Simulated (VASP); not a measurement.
# Si63W (a cell with a defect) in VASP: notebook

Runs on Si63W (a cell with a defect). Level: PBE. Tasks: single point, relaxation of the atoms.

Everything below comes from runs of VASP 6.6.1. Logs are shortened: lines on timing, memory, paths and dates and some standing lists are left out, and cuts for length are marked.

### 1 The cell of the first run

The cell holds a defect, 64 atoms: a = 10.161 Å, b = 10.690 Å, c = 14.247 Å, α = 108.32°, β = 92.88°, γ = 109.83°.

### 2 Single point, PBE, collinear spin

The input, INCAR:

```
ALGO = Normal
EDIFF = 1E-6
ENCUT = 520
GGA = PE
ISIF = 2
ISMEAR = 0
ISPIN = 2
LASPH = True
LCHARG = True
LELF = True
LMAXMIX = 4
LORBIT = 11
LREAL = Auto
LUSENCCL = False
LVHAR = True
LWAVE = False
MAGMOM = 0.87 0 0 0 0 0 0 0 0.01 0 0 0.01 0.02 0 0 0 0 0 0 0 0 0 0 0 0 0 0 0 0 0 0 0.01 -0.01 0.02 0 0.01 0 0 0 0 0 0 0.01 0 0 0 0 0.01 0.02 0 0 0.01 0 0 -0.01 0 0 0.01 0 0 0 0 0 0.01
NBANDS = 175
NELM = 150
PREC = Accurate
SIGMA = 0.05
```

The input, KPOINTS:

```
k-points
0
Gamma
  1 1 1
```

The input, POSCAR:

```
Si63W
1.0
    6.6508880000      6.6508890000      3.8447710000
   -9.9763330000      3.3254440000      1.9223860000
    3.3254440000     -9.9763330000      9.6119280000
W Si
1 63
Direct
    0.1303536647      0.9724360890      0.9673926373
    0.3802663881      0.7056777621      0.7051407424
    0.1339313952      0.7081366093      0.2059053469
    0.6326349233      0.4536954395      0.4543421311
    0.8881459501      0.1994919948      0.2004898217
    0.3804899955      0.4508746057      0.9550125092
    0.6311035356      0.2055400182      0.7023796599
    0.1329364332      0.4544618239      0.4541668039
    0.3860930071      0.2020646515      0.2006292425
    0.1332450271      0.2049446972      0.7041254559
    0.8823767666      0.9537572077      0.4562801998
    0.6418180934      0.9541046361      0.9554824507
    0.8817955419      0.7049372547      0.7058630227
    0.3835205863      0.9551915771      0.4545425687
    0.6337895287      0.7015618948      0.2052908311
    0.8860784059      0.4568961761      0.9537620801
    0.1196256867      0.5544664769      0.0457125218
    0.3652638262      0.2919033606      0.7964401144
    0.6166605442      0.0460270241      0.5439164450
    0.1188270866      0.2955630280      0.2952947799
    0.3759298805      0.0428089460      0.0416154758
    0.1165238451      0.0454028474      0.5445941383
    0.8652836560      0.7924679621      0.2982250421
    0.6133065831      0.7946821194      0.7948051609
    0.8655550114      0.5451397282      0.5457376315
    0.3674462665      0.7960672346      0.2951923554
    0.6120421473      0.5382667320      0.0461874549
    0.1151346870      0.8030362597      0.8022498021
    0.3647657525      0.5460632263      0.5457021712
    0.8639951184      0.2997508129      0.7922046703
    0.6209081214      0.2947772407      0.2947062374
    0.8755415022      0.0397636412      0.0398036753
    0.0408183635      0.1498816338      0.9512570757
    0.2916838445      0.8844996983      0.7062127396
    0.5436321156      0.6334797558      0.4553274609
    0.0428684312      0.8863029103      0.2099110538
    0.2984802951      0.6342790732      0.9539418740
    0.0446030626      0.6342449071      0.4555873881
    0.7997766651      0.3808576678      0.2039048998
    0.5401164659      0.3837310216      0.7049336630
    0.7957712991      0.1336300349      0.4540299924
    0.2959700761      0.3827483744      0.2046807829
    0.5547479667      0.1332067902      0.9534583154
    0.0458811599      0.3861193647      0.7047391660
    0.2943843585      0.1339816863      0.4540590626
    0.7916594669      0.8829391361      0.7049570413
    0.5471917410      0.8829023880      0.2052277197
    0.7852324456      0.6277536366      0.9538469405
    0.2030991383      0.6189825414      0.7961174784
    0.4533172800      0.3660671473      0.5445022526
    0.7098847103      0.1143146380      0.2926592123
    0.2023680970      0.3734912115      0.0484797533
    0.4573147347      0.1141814872      0.7943694757
    0.2084787873      0.1171261150      0.2935273571
    0.9478928892      0.8536179876      0.0480016270
    0.7029747859      0.8654674012      0.5453484409
    0.9567136271      0.6141260625      0.2948400607
    0.4634763144      0.8639087137      0.0437115676
    0.7014922795      0.6147822504      0.7940193622
    0.2050638178      0.8664528865      0.5452196873
    0.4543825659      0.6151034267      0.2950633421
    0.9555171404      0.3656888187      0.5442998291
    0.7105572506      0.3650270397      0.0446438419
    0.9486672907      0.1178965782      0.7897546784
```

Potentials or basis: VASP PAW PBE potentials, release 64 (W_sv, Si).

Command:

```sh
cat potpaw_PBE.64/W_sv/POTCAR potpaw_PBE.64/Si/POTCAR > POTCAR
mpirun -np 1 vasp_gam > vasp.out
```

OUTCAR:

```text
EDIFF = 1E-6
   ENCUT = 520
   GGA = PE
   ISIF = 2
   ISMEAR = 0
   ISPIN = 2
   LASPH = True
   LORBIT = 11
   LREAL = Auto
   NELM = 150
   PREC = Accurate

 ion  position               nearest neighbor table
   1  0.130  0.972  0.967-  21 2.42  33 2.43  55 2.43  28 2.44  32 3.06
   2  0.380  0.706  0.705-  29 2.33  24 2.36  34 2.37  49 2.37
   3  0.134  0.708  0.206-  17 2.32  26 2.36  36 2.37  57 2.38
   4  0.633  0.454  0.454-  31 2.34  25 2.36  35 2.38  50 2.38
   5  0.888  0.199  0.200-  32 2.35  20 2.36  39 2.39  51 2.39
   6  0.380  0.451  0.955-  18 2.32  27 2.35  52 2.38  37 2.38
   7  0.631  0.206  0.702-  19 2.32  30 2.35  40 2.37  53 2.38
[... 22 lines left out ...]
  30  0.864  0.300  0.792-  16 2.33   7 2.35  64 2.37  44 2.37
  31  0.621  0.295  0.295-   4 2.34  39 2.38  51 2.39   9 2.39
  32  0.876  0.040  0.040-  12 2.34   5 2.35  33 2.37  55 2.38   1 3.06
  33  0.041  0.150  0.951-  52 2.31  64 2.32  32 2.37   1 2.43
  34  0.292  0.884  0.706-  60 2.34  53 2.34   2 2.37  28 2.41
  35  0.544  0.633  0.455-  61 2.34  56 2.34  29 2.38   4 2.38
  36  0.043  0.886  0.210-  55 2.33  54 2.34   3 2.37  23 2.37
  37  0.298  0.634  0.954-  49 2.34  58 2.34  17 2.37   6 2.38
  38  0.045  0.634  0.456-  57 2.33  60 2.35   8 2.38  25 2.39
[... 24 lines left out ...]
  63  0.711  0.365  0.045-  43 2.33  39 2.33  16 2.38  27 2.38
  64  0.949  0.118  0.790-  33 2.32  46 2.34  30 2.37  10 2.37

  LATTYP: Found a triclinic cell.
 ALAT       =    10.1612449887
 B/A-ratio  =     3.0241273988
 C/A-ratio  =     1.1803256044
 COS(alpha) =     0.0006103648
 COS(beta)  =     0.5449076326
 COS(gamma) =     0.7560318497

  Lattice vectors:

 A1 = (  -6.6508880000,  -6.6508890000,  -3.8447710000)
 A2 = ( -26.6035530000,  -0.0000010000, -15.3790840000)
 A3 = (   3.3254450000,  -9.9763330000,  -5.7671570000)

Analysis of symmetry for initial positions (statically):
=====================================================================
 Subroutine PRICEL returns:
 Original cell was already a primitive cell.

 Routine SETGRP: Setting up the symmetry group for a
 triclinic supercell.

 Subroutine GETGRP returns: Found  1 space group operations
 (whereof  1 operations were pure point group operations)
 out of a pool of  2 trial point group operations.

The static configuration has the point symmetry C_1 .

Analysis of symmetry for dynamics (positions and initial velocities):
=====================================================================
 Subroutine PRICEL returns:
 Original cell was already a primitive cell.

 Routine SETGRP: Setting up the symmetry group for a
 triclinic supercell.

 Subroutine GETGRP returns: Found  1 space group operations
 (whereof  1 operations were pure point group operations)
 out of a pool of  2 trial point group operations.

The dynamic configuration has the point symmetry C_1 .

Analysis of structural, dynamic, and magnetic symmetry:
=====================================================================
 Subroutine PRICEL returns:
 Original cell was already a primitive cell.

 Routine SETGRP: Setting up the symmetry group for a
 triclinic supercell.

 Subroutine GETGRP returns: Found  1 space group operations
 (whereof  1 operations were pure point group operations)
 out of a pool of  2 trial point group operations.

The overall configuration has the point symmetry C_1 .

 Subroutine INISYM returns: Found  1 space group operations
 (whereof  1 operations are pure point group operations),
 and found     1 'primitive' translations

----------------------------------------------------------------------------------------

                                     Primitive cell

  volume of cell :    1360.5667

  direct lattice vectors                    reciprocal lattice vectors
     6.650888000  6.650889000  3.844771000     0.037588962  0.075177924  0.065023377
    -9.976333000  3.325444000  1.922386000    -0.075177924  0.037588958  0.065023369
     3.325444000 -9.976333000  9.611928000     0.000000004 -0.037588961  0.065023374

  length of vectors
    10.161244989 10.690246295 14.246928013     0.106267069  0.106267063  0.075106386

[... 181 lines left out ...]
   LREAL  =      T    real-space projection
   EDIFFG = 0.1E-04   stopping-criterion for IOM
   NSW    =      0    number of steps for IOM
   IBRION =     -1    ionic relax: 0-MD 1-quasi-New 2-CG
   NFREE  =      0    steps in history (QN), initial steepest desc. (CG)
   ISIF   =      2    stress and relaxation
   ISYM   =      2    0-nonsym 1-usesym 2-fastsym
   POTIM  = 0.5000    time-step for ionic-motion
   TEBEG  =    0.0;   TEEND  =   0.0 temperature during run
   PSTRESS=    0.0 pullay stress
   NELECT =     266.0000    total number of electrons
   NUPDOWN=      -1.0000    fix difference up-down
   EMIN   =  10.00;   EMAX   =-10.00  energy-range for DOS
   EFERMI =   0.00;   METHOD = LEGACY
   ISMEAR =     0;   SIGMA  =   0.05  broadening in eV -4-tet -1-fermi 0-gaus
   EFERMI_NEDOS =   21; number of points for ismear=-14 and -15
   IALGO  =     38    algorithm
   IMIX   =      4    mixing-type and parameters
     AMIX     =   0.40;   BMIX     =  1.00
     AMIX_MAG =   1.60;   BMIX_MAG =  1.00
  volume/ion in A,a.u.               =      21.26       143.46
  Fermi-wavevector in a.u.,A,eV,Ry     =   0.950157  1.795537 12.283320  0.902799
  Thomas-Fermi vector in A             =   2.078508
   LORBIT       =     11    0 simple, 1 ext, 2 COOP (PROOUT), +10 PAW based schemes
   GGA     = PE    functional components
   LHFCALC =     F    Hartree Fock is set to
   AEXX    =    0.0000 exact exchange contribution
   IVDW    =     0    specifies the selected vdW correction
   LEPSILON=     F    determine dielectric tensor
   LRPA    =     F    only Hartree local field effects (RPA)
 spin polarized calculation
 Gauss-broadening in eV      SIGMA  =   0.05
  energy-cutoff  :      520.00
  volume of cell :     1360.57
 maximum number of plane-waves:     18321
 NGX is ok and might be reduce to    80

 number of electron     265.9999999 magnetization       1.9997821

 Free energy of the ion-electron system (eV)
  ---------------------------------------------------
  ext. energy  EPLUGINS =         0.00000000
  ---------------------------------------------------
  free energy    TOTEN  =      -343.76928599 eV

  energy without entropy =     -343.76928599  energy(sigma->0) =     -343.76928599

 E-fermi :   5.4112     XC(G=0):  -9.1275

 val. band max:        5.1571511498   @ k =   0.0000   0.0000   0.0000
 cond. band min:       5.8278233385   @ k =   0.0000   0.0000   0.0000
 fundamental gap:      0.6706721886
 Fermi energy:         5.4111636554

 spin component 1

 k-point     1 :       0.0000    0.0000    0.0000
  band No.  band energies     occupation
      1     -68.1624      1.00000
      2     -32.6097      1.00000
      3     -32.5123      1.00000
      4     -32.4933      1.00000
      5      -6.5652      1.00000
      6      -5.9068      1.00000
[... 137 lines left out ...]
    144       6.7781      0.00000
    145       6.8058      0.00000
 Fermi energy:         5.4111636554

 spin component 2

 k-point     1 :       0.0000    0.0000    0.0000
  band No.  band energies     occupation
      1     -67.6481      1.00000
      2     -31.9058      1.00000
      3     -31.8480      1.00000
      4     -31.7525      1.00000
      5      -6.5564      1.00000
      6      -5.8993      1.00000
[... 137 lines left out ...]
    144       6.8125      0.00000
    145       6.8331      0.00000
 [bands above 145 left out]

------------------------ aborting loop because EDIFF is reached ----------------------------------------

  FORCE on cell =-STRESS in cart. coord.  units (eV):
  Direction    XX          YY          ZZ          XY          YZ          ZX
  --------------------------------------------------------------------------------------
  -------------------------------------------------------------------------------------
  Total        8.5074725     12.7468500     18.7033455     -5.7211786     -3.4611573     -3.3265259
  in kB       10.0182369     15.0104466     22.0247018     -6.7371505     -4.0757926     -3.9172532
  external PRESSURE =      15.6844617 kB  Pullay stress =       0.0000000 kB

 VOLUME and BASIS-vectors are now :
 -----------------------------------------------------------------------------
  energy-cutoff  :      520.00
  volume of cell :     1360.57
      direct lattice vectors                 reciprocal lattice vectors
     6.650888000  6.650889000  3.844771000     0.037588962  0.075177924  0.065023377
    -9.976333000  3.325444000  1.922386000    -0.075177924  0.037588958  0.065023369
     3.325444000 -9.976333000  9.611928000     0.000000004 -0.037588961  0.065023374

 POSITION                                       TOTAL-FORCE (eV/Angst)
 -----------------------------------------------------------------------------------
     -5.61737     -5.55028     11.66909         0.005632     -0.007300      0.008235
     -2.16606     -2.15892      9.59638        -0.004558     -0.002169     -0.004292
     -5.48912      1.19145      3.85539         0.002535      0.004210     -0.004817
      1.19226      1.18366      7.67162        -0.007806     -0.008676      0.010062
      4.58348      4.57021      5.72531         0.003191      0.006386      0.011022
      1.20836     -5.49757     11.50916        -0.002762     -0.003202      0.005288
[... 56 lines left out ...]
      1.23267      5.49433      3.86277        -0.003479     -0.000167      0.001440
      7.75959     -1.17732     11.46512         0.001538      0.003725     -0.003561
 -----------------------------------------------------------------------------------
    total drift:                               -0.005828     -0.003467     -0.004385

  FREE ENERGIE OF THE ION-ELECTRON SYSTEM (eV)
  ---------------------------------------------------
  free  energy   TOTEN  =      -343.7692859853 eV

  energy  without entropy=     -343.7692859853  energy(sigma->0) =     -343.76928599

 total charge

# of ion       s       p       d       tot
------------------------------------------
    1        2.414   6.144   3.539  12.097
    2        0.751   0.933   0.000   1.684
    3        0.751   0.936   0.000   1.687
    4        0.755   0.923   0.000   1.677
    5        0.750   0.921   0.000   1.671
    6        0.750   0.937   0.000   1.687
[... 56 lines left out ...]
   63        0.754   0.933   0.000   1.687
   64        0.759   0.930   0.000   1.689
--------------------------------------------------
tot         49.972  64.815   3.539 118.326

 magnetization (x)

# of ion       s       p       d       tot
------------------------------------------
    1        0.022   0.010   1.116   1.147
    2       -0.000   0.003   0.000   0.003
    3       -0.000  -0.001   0.000  -0.001
    4        0.001  -0.000   0.000   0.001
    5       -0.000  -0.000   0.000  -0.001
    6        0.000  -0.000   0.000   0.000
[... 56 lines left out ...]
   63        0.000   0.000   0.000   0.001
   64        0.003   0.007   0.000   0.010
--------------------------------------------------
tot          0.059   0.064   1.116   1.239
```

Wall time 3.1 min (1 × NVIDIA H100 80GB with 1 thread of AMD EPYC 7R13 (Zen 3), shared host); peak memory 2 GiB.

What came out:

* Free energy: -343.7693 eV
* Pressure: 1.6 GPa
* Largest force: 0.032 eV/Å
* Band gap on the k mesh: 0.67 eV
* Net moment: 2.00 μB per cell
* Site moments: W +1.15; Si +0.00, -0.00, +0.01, +0.02, -0.02, -0.03 (each value once) μB
* Valence electrons inside the program's atomic spheres: W 12.10; Si 1.68, 1.69, 1.67, 1.66, 1.72, 1.73 (each value once)

Forces in eV/Å, atoms in the order of the input:
```
W    0.006 -0.007  0.008
Si  -0.005 -0.002 -0.004
Si   0.003  0.004 -0.005
Si  -0.008 -0.009  0.010
Si   0.003  0.006  0.011
Si  -0.003 -0.003  0.005
Si   0.007  0.001  0.004
Si  -0.002  0.004  0.006
Si  -0.013 -0.015  0.003
Si  -0.004 -0.003  0.005
Si  -0.001  0.004 -0.007
Si   0.007  0.010 -0.003
Si   0.004 -0.003  0.010
Si   0.008  0.001  0.001
Si  -0.002 -0.006  0.003
Si  -0.004 -0.003  0.003
Si   0.004  0.005 -0.009
Si   0.001 -0.003  0.002
Si  -0.004  0.002  0.004
Si   0.009  0.004  0.002
Si   0.008  0.031 -0.005
Si  -0.007 -0.006  0.004
Si  -0.001  0.001 -0.007
Si   0.006  0.007  0.000
Si   0.003  0.001 -0.004
Si   0.002 -0.005 -0.006
Si  -0.001  0.004 -0.001
Si  -0.009  0.008 -0.025
Si   0.010  0.005 -0.009
Si   0.007  0.004  0.002
Si  -0.003 -0.005  0.001
Si  -0.016 -0.002 -0.001
Si   0.001 -0.006  0.003
Si  -0.004 -0.006  0.004
Si   0.002  0.005 -0.005
Si   0.001  0.001  0.001
Si  -0.005  0.004  0.000
Si  -0.002 -0.006 -0.009
Si   0.002 -0.005 -0.009
Si   0.005  0.003  0.001
Si   0.002  0.000  0.005
Si   0.000  0.006 -0.007
Si   0.002 -0.024  0.014
Si  -0.001  0.002 -0.006
Si   0.004 -0.005  0.004
Si  -0.005  0.002  0.001
Si  -0.007  0.002 -0.005
Si  -0.001 -0.004 -0.001
Si   0.006 -0.001  0.002
Si   0.006  0.000  0.005
Si  -0.004 -0.001 -0.004
Si   0.005  0.003 -0.001
Si  -0.001  0.006  0.000
Si   0.011 -0.004 -0.002
Si   0.002  0.002 -0.008
Si   0.002  0.001  0.002
Si  -0.003  0.000  0.005
Si  -0.008 -0.008  0.006
Si   0.002  0.001  0.000
Si   0.003 -0.001 -0.007
Si  -0.007  0.000  0.006
Si  -0.011  0.001  0.006
Si  -0.003  0.000  0.001
Si   0.002  0.004 -0.004
```

Stress tensor (GPa, compression positive):
```
 1.00 -0.67 -0.39
-0.67  1.50 -0.41
-0.39 -0.41  2.20
```

Levels at points of the mesh, in eV from the valence-band top:
Spin up:
| k point | band 132 | band 133 | band 134 | band 135 | band 136 | band 137 |
| --- | --- | --- | --- | --- | --- | --- |
| (0.00, 0.00, 0.00) | -0.23 | -0.07 | 0.00 | 0.99 | 1.03 | 1.05 |
Spin down:
```
           k point  band 129  band 130  band 131  band 132  band 133  band 134  band 135  band 136
(0.00, 0.00, 0.00)     -0.49     -0.41     -0.31     -0.22      0.67      0.72      1.04      1.09
```

Caveat: the k points lie up to 0.67 Å⁻¹ apart; spin-orbit coupling is left out, which moves the levels of the heavy elements.

(Part 1 of 2 ends here.)
